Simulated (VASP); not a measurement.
The system is SnS2, a slab with vacuum.

```
S Sn
1.0
     3.66983    0.00000    0.00000
    -1.83492    3.17817    0.00000
     0.00000    0.00000   31.91229
S Sn
2 1
Direct
  0.33333 0.66667 0.45368
  0.66667 0.33333 0.54632
  0.00000 0.00000 0.50000
```

This cell differs from its parent crystal: a layer taken out of the bulk.

Base run:

- Program: VASP 6.6.1
- Functional: PBE
- Dispersion: D3(BJ)
- Potentials or basis: VASP PAW PBE potentials, release 64 (S, Sn_d)
- Cutoff: 400 eV
- k mesh: 9 × 9 × 1
- Occupations: gaussian, width 0.02 eV
- Spin: no spin polarisation

Its results: band gap on the k mesh 1.65 eV (least direct gap 1.89 eV); largest force 0.040 eV/Å.

The run is repeated on the same cell with these changes: k mesh from 9 × 9 × 1 to 14 × 14 × 1. What comes out?

Band gap on the k mesh 1.59 eV (least direct gap 1.84 eV); largest force 0.040 eV/Å.

Caveats: spin-orbit coupling is left out, which moves the levels of the heavy elements.

A k mesh can miss the band edges.

Run times: of two timed runs behind this (PBE+D3(BJ) single point; inputs of 3 atoms), the shorter took 89 s of wall time and the longer 3 min, on one MPI rank of Intel Xeon Platinum 8259CL (Skylake/Cascade Lake). Launch command: `mpirun -np 1 vasp_std > vasp.out`. The hosts were shared with other jobs.
